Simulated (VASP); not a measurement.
# Zr (P6/mmm) in VASP: notebook

The runs below take Zr through single point, with r2SCAN, PBE.

All numbers are computed with VASP 6.6.1; they aren't measurements. Logs are shortened: lines on timing, memory, paths and dates and some standing lists are left out, and cuts for length are marked.

### 1 The cell of the first run

It takes space group P6/mmm (No. 191, hexagonal). The conventional cell has a = 4.990 Å, b = 4.990 Å, c = 3.126 Å, α = 90.00°, β = 90.00°, γ = 120.00°. Within 3.8 Å of Zr (site symmetry -6m2) lie 11 Zr at 2.88 to 3.28 Å. Zr (site symmetry 6/mmm) has 14 Zr at 3.13 to 3.28 Å within 4.1 Å.

This isn't the form of Zr at room conditions, which is hcp.

### 2 Single point, r2SCAN (22.47 Å³/atom)

Input file POSCAR:

```
Zr
1.0
    4.9898231611      0.0000000000      0.0000000000
   -2.4949115806      4.3213136179      0.0000000000
    0.0000000000      0.0000000000      3.1261142204
Zr
3
Direct
    0.6666666667      0.3333333333      0.5000000000
    0.3333333333      0.6666666667      0.5000000000
    0.0000000000      0.0000000000      0.0000000000
```

Input file INCAR.step1:

```
PREC     = Accurate       # precision mode
ENCUT    = 550            # plane-wave cutoff, eV
ISMEAR   = -1             # smearing method
SIGMA    = 0.02           # smearing width, eV
LREAL    = F              # projectors in reciprocal space
LASPH    = T              # aspherical terms in the spheres
NELM     = 120            # most SCF steps
NBANDS   = 25             # bands
GGA      = PE             # functional
ALGO     = Normal         # electronic algorithm
EDIFF    = 1E-5           # SCF threshold, eV
LWAVE    = T              # write WAVECAR
LCHARG   = F              # write CHGCAR
GGA_COMPAT= F
```

Input file INCAR.step2:

```
PREC     = Accurate       # precision mode
ENCUT    = 550            # plane-wave cutoff, eV
EDIFF    = 1E-6           # SCF threshold, eV
ISMEAR   = -1             # smearing method
SIGMA    = 0.02           # smearing width, eV
LREAL    = F              # projectors in reciprocal space
LASPH    = T              # aspherical terms in the spheres
NELM     = 120            # most SCF steps
ALGO     = Normal         # electronic algorithm
ISIF     = 2              # what is computed and relaxed
LWAVE    = F              # write WAVECAR
LCHARG   = T              # write CHGCAR
METAGGA  = R2SCAN         # meta-GGA
LMIXTAU  = T            
LELF     = T              # ELF
LVHAR    = T            
NBANDS   = 25             # bands
ISTART   = 1            
GGA_COMPAT= F
```

Input file KPOINTS:

```
regular mesh
0
Gamma
  6 6 6
```

Potentials or basis: VASP PAW PBE potentials, release 64 (Zr_sv).

The run is started by

```console
cat potpaw_PBE.64/Zr_sv/POTCAR > POTCAR
cp INCAR.step1 INCAR
mpirun -np 1 vasp_std > vasp.out
cp INCAR.step2 INCAR
mpirun -np 1 vasp_std > vasp.out
```

OUTCAR:

```text
PREC = Accurate
   ENCUT = 550
   EDIFF = 1E-6
   ISMEAR = -1
   LREAL = F
   LASPH = T
   NELM = 120
   ISIF = 2
   METAGGA = R2SCAN
   ISTART = 1

 ion  position               nearest neighbor table
   1  0.667  0.333  0.500-   2 2.88   2 2.88   2 2.88   3 3.28   3 3.28   3 3.28   3 3.28   3 3.28
                             3 3.28
   2  0.333  0.667  0.500-   1 2.88   1 2.88   1 2.88   3 3.28   3 3.28   3 3.28   3 3.28   3 3.28
                             3 3.28
   3  0.000  0.000  0.000-   1 3.28   2 3.28   1 3.28   2 3.28   1 3.28   1 3.28   2 3.28   2 3.28
                             1 3.28   1 3.28   2 3.28   2 3.28

  LATTYP: Found a hexagonal cell.
 ALAT       =     4.9898231611
 C/A-ratio  =     0.6264979979

  Lattice vectors:

 A1 = (   4.9898231611,   0.0000000000,   0.0000000000)
 A2 = (  -2.4949115806,   4.3213136179,   0.0000000000)
 A3 = (   0.0000000000,   0.0000000000,   3.1261142204)

Analysis of symmetry for initial positions (statically):
=====================================================================
 Subroutine PRICEL returns:
 Original cell was already a primitive cell.

 Routine SETGRP: Setting up the symmetry group for a
 hexagonal supercell.

 Subroutine GETGRP returns: Found 24 space group operations
 (whereof 24 operations were pure point group operations)
 out of a pool of 24 trial point group operations.

The static configuration has the point symmetry D_6h.

Analysis of symmetry for dynamics (positions and initial velocities):
=====================================================================
 Subroutine PRICEL returns:
 Original cell was already a primitive cell.

 Routine SETGRP: Setting up the symmetry group for a
 hexagonal supercell.

 Subroutine GETGRP returns: Found 24 space group operations
 (whereof 24 operations were pure point group operations)
 out of a pool of 24 trial point group operations.

The dynamic configuration has the point symmetry D_6h.

 Subroutine INISYM returns: Found 24 space group operations
 (whereof 24 operations are pure point group operations),
 and found     1 'primitive' translations

----------------------------------------------------------------------------------------

                                     Primitive cell

  volume of cell :      67.4071

  direct lattice vectors                    reciprocal lattice vectors
     4.989823161  0.000000000  0.000000000     0.200407904  0.115705557  0.000000000
[... 81 lines left out ...]
   ICHARG =      0    charge: 1-file 2-atom 10-const
   ISPIN  =      1    spin polarized calculation?
   LNONCOLLINEAR =      F non collinear calculations
   LSORBIT =      F    spin-orbit coupling
   LASPH  =      T    aspherical Exc in radial PAW
   ENCUT  =  550.0 eV  40.42 Ry    6.36 a.u.   9.54  9.54  5.98*2*pi/ulx,y,z
   NELM   =    120;   NELMIN=  2; NELMDL=  0     # of ELM steps
   EDIFF  = 0.1E-05   stopping-criterion for ELM
   LREAL  =      F    real-space projection
   EDIFFG = 0.1E-04   stopping-criterion for IOM
   NSW    =      0    number of steps for IOM
   IBRION =     -1    ionic relax: 0-MD 1-quasi-New 2-CG
   NFREE  =      0    steps in history (QN), initial steepest desc. (CG)
   ISIF   =      2    stress and relaxation
   ISYM   =      2    0-nonsym 1-usesym 2-fastsym
   POTIM  = 0.5000    time-step for ionic-motion
   TEBEG  =    0.0;   TEEND  =   0.0 temperature during run
   PSTRESS=    0.0 pullay stress
   NELECT =      36.0000    total number of electrons
   NUPDOWN=      -1.0000    fix difference up-down
   EMIN   =  10.00;   EMAX   =-10.00  energy-range for DOS
   EFERMI =   0.00;   METHOD = LEGACY
   ISMEAR =    -1;   SIGMA  =   0.02  broadening in eV -4-tet -1-fermi 0-gaus
   EFERMI_NEDOS =   21; number of points for ismear=-14 and -15
   IALGO  =     38    algorithm
   IMIX   =      4    mixing-type and parameters
     AMIX     =   0.40;   BMIX     =  1.00
     AMIX_MAG =   1.60;   BMIX_MAG =  1.00
  volume/ion in A,a.u.               =      22.47       151.63
  Fermi-wavevector in a.u.,A,eV,Ry     =   1.328231  2.509993 24.003379  1.764199
  Thomas-Fermi vector in A             =   2.457484
   LORBIT       =      0    0 simple, 1 ext, 2 COOP (PROOUT), +10 PAW based schemes
   METAGGA = R2SCAN    functional components
   LHFCALC =     F    Hartree Fock is set to
   AEXX    =    0.0000 exact exchange contribution
   IVDW    =     0    specifies the selected vdW correction
   LEPSILON=     F    determine dielectric tensor
   LRPA    =     F    only Hartree local field effects (RPA)
 non-spin polarized calculation
  energy-cutoff  :      550.00
  volume of cell :       67.41
 maximum number of plane-waves:      1992
 NGX is ok and might be reduce to    40

 number of electron      36.0000000 magnetization

 Free energy of the ion-electron system (eV)
  ---------------------------------------------------
  ext. energy  EPLUGINS =         0.00000000
  ---------------------------------------------------
  free energy    TOTEN  =       -68.27059717 eV

  energy without entropy =      -68.26617044  energy(sigma->0) =      -68.26838381

 E-fermi :   9.3042     XC(G=0): -12.1360

 val. band max:        9.2942714051   @ k =   0.3333   0.1667   0.3333
 cond. band min:       9.3365918228   @ k =   0.5000  -0.0000   0.0000
 fundamental gap:      0.0423204176
 Fermi energy:         9.3042424934

 k-point     1 :       0.0000    0.0000    0.0000
  band No.  band energies     occupation
      1     -41.2215      2.00000
      2     -40.9585      2.00000
      3     -40.7405      2.00000
      4     -18.7352      2.00000
      5     -18.7352      2.00000
      6     -18.6795      2.00000
[... 661 lines left out ...]
     24      13.5379      0.00000
     25      13.6957      0.00000

 [... further k-points ...]
[... 5 lines left out ...]
  --------------------------------------------------------------------------------------
  -------------------------------------------------------------------------------------
  Total        1.0681967      1.0681967      1.5853064     -0.0000000      0.0000000      0.0000000
  in kB       25.3896103     25.3896103     37.6806173     -0.0000000      0.0000000      0.0000000
  external PRESSURE =      29.4866127 kB  Pullay stress =       0.0000000 kB

 VOLUME and BASIS-vectors are now :
 -----------------------------------------------------------------------------
  energy-cutoff  :      550.00
  volume of cell :       67.41
      direct lattice vectors                 reciprocal lattice vectors
     4.989823161  0.000000000  0.000000000     0.200407904  0.115705557  0.000000000
    -2.494911581  4.321313618  0.000000000     0.000000000  0.231411114  0.000000000
     0.000000000  0.000000000  3.126114220     0.000000000  0.000000000  0.319885944

 POSITION                                       TOTAL-FORCE (eV/Angst)
 -----------------------------------------------------------------------------------
      2.49491      1.44044      1.56306         0.000000      0.000000     -0.000000
     -0.00000      2.88088      1.56306        -0.000000      0.000000      0.000000
      0.00000      0.00000      0.00000         0.000000     -0.000000      0.000000
 -----------------------------------------------------------------------------------
    total drift:                                0.000000      0.000000      0.000000

  FREE ENERGIE OF THE ION-ELECTRON SYSTEM (eV)
  ---------------------------------------------------
  free  energy   TOTEN  =       -68.2705971744 eV

  energy  without entropy=      -68.2661704403  energy(sigma->0) =      -68.26838381
```

OUTCAR.step1:

```text
PREC = Accurate
   ENCUT = 550
   ISMEAR = -1
   LREAL = F
   LASPH = T
[... 900 lines left out ...]
      2.49491      1.44044      1.56306         0.000000     -0.000000      0.000000
     -0.00000      2.88088      1.56306        -0.000000      0.000000      0.000000
      0.00000      0.00000      0.00000        -0.000000      0.000000      0.000000
 -----------------------------------------------------------------------------------
    total drift:                                0.000000      0.000000      0.000000

  FREE ENERGIE OF THE ION-ELECTRON SYSTEM (eV)
  ---------------------------------------------------
  free  energy   TOTEN  =       -25.5434147669 eV

  energy  without entropy=      -25.5377425382  energy(sigma->0) =      -25.54057865
```

OSZICAR.step1:

```text
N       E                     dE             d eps       ncg     rms          rms(c)
DAV:   1     0.378441159129E+03    0.37844E+03   -0.20554E+04  1400   0.152E+03
DAV:   2     0.216024024748E+00   -0.37823E+03   -0.37092E+03  1653   0.433E+02
DAV:   3    -0.255767907878E+02   -0.25793E+02   -0.25329E+02  2613   0.834E+01
DAV:   4    -0.265954611426E+02   -0.10187E+01   -0.10157E+01  1784   0.168E+01
DAV:   5    -0.266274752601E+02   -0.32014E-01   -0.32001E-01  2113   0.260E+00    0.191E+01
DAV:   6    -0.257126074381E+02    0.91487E+00   -0.14977E+00  1523   0.878E+00    0.777E+00
DAV:   7    -0.255405112704E+02    0.17210E+00   -0.10009E+00  1880   0.610E+00    0.142E+00
DAV:   8    -0.255397310193E+02    0.78025E-03   -0.11785E-01  1948   0.216E+00    0.114E+00
DAV:   9    -0.255449748968E+02   -0.52439E-02   -0.49760E-02  1791   0.178E+00    0.265E-01
DAV:  10    -0.255434186506E+02    0.15562E-02   -0.77733E-03  1723   0.624E-01    0.380E-02
DAV:  11    -0.255434159238E+02    0.27268E-05   -0.27584E-04  1861   0.988E-02    0.170E-02
DAV:  12    -0.255434147669E+02    0.11570E-05   -0.13607E-05  1192   0.337E-02
   1 F= -.25543415E+02 E0= -.25540579E+02  d E =-.567223E-02
```

Run time: 3 min. Hardware: 1 thread of Intel Xeon 8481C, shared host; peak memory 0.21 GiB.

Results:

```yaml
Free_energy: -68.2706 eV
Pressure: 2.9 GPa
Band_gap_on_the_k_mesh: zero (bands 18 and 19 overlap by 0.34 eV)
```

Caveat: the PAW data sets were made with another functional, which shifts forces and pressure a little.

### 3 Single point, PBE (23.83 Å³/atom)

This run uses another cell than the first one, of 23.83 Å³/atom.

Input file INCAR:

```
PREC = Accurate
ENCUT = 500
EDIFF = 1E-6
ISMEAR = -1
SIGMA = 0.02
LREAL = F
LASPH = T
NELM = 120
ALGO = Normal
ISIF = 2
LWAVE = F
LCHARG = T
GGA = PE
LELF = T
LVHAR = T
NBANDS = 25
GGA_COMPAT = F
```

KPOINTS is that of step 2.

Input file POSCAR:

```
Zr
1.0
    5.0955209855      0.0000000000      0.0000000000
   -2.5477604927      4.4128506189      0.0000000000
    0.0000000000      0.0000000000      3.1793065081
Zr
3
Direct
    0.6666666667      0.3333333333      0.5000000000
    0.3333333333      0.6666666667      0.5000000000
    0.0000000000      0.0000000000      0.0000000000
```

Potentials or basis: VASP PAW PBE potentials, release 64 (Zr_sv).

The run is started by

```console
cat potpaw_PBE.64/Zr_sv/POTCAR > POTCAR
mpirun -np 1 vasp_std > vasp.out
```

Wall time 70 s (1 thread of Intel Xeon 8481C, shared host); peak memory 0.19 GiB.

The run converged. Its results:

| Property | Result |
| --- | --- |
| Free energy | -25.5411 eV |
| Pressure | -2.8 GPa |
| Band gap on the k mesh | zero (bands 18 and 19 overlap by 0.32 eV) |

Stress tensor (GPa, compression positive):
```
-3.07  0.00  0.00
 0.00 -3.07  0.00
 0.00  0.00 -2.31
```

Levels at points of the mesh, in eV from the Fermi level:
| k point | band 14 | band 15 | band 16 | band 17 | band 18 | band 19 | band 20 | band 21 | band 22 | band 23 |
| --- | --- | --- | --- | --- | --- | --- | --- | --- | --- | --- |
| (0.00, 0.00, 0.00) | -2.21 | -0.48 | -0.48 | -0.43 | -0.43 | -0.15 | 0.84 | 1.62 | 1.62 | 2.21 |
| (0.50, 0.00, 0.00) | -3.10 | -2.78 | -0.53 | -0.50 | -0.41 | 0.07 | 0.70 | 1.15 | 1.48 | 2.35 |
| (0.00, 0.00, 0.50) | -2.31 | -2.12 | -1.76 | -1.76 | -1.37 | 1.21 | 1.21 | 1.61 | 1.61 | 4.10 |
| (0.50, 0.00, 0.50) | -2.24 | -1.79 | -1.35 | -0.71 | -0.45 | 0.37 | 0.94 | 1.08 | 1.37 | 2.80 |

The gap in the log of VASP goes by the Fermi energy; the results here count the filled bands.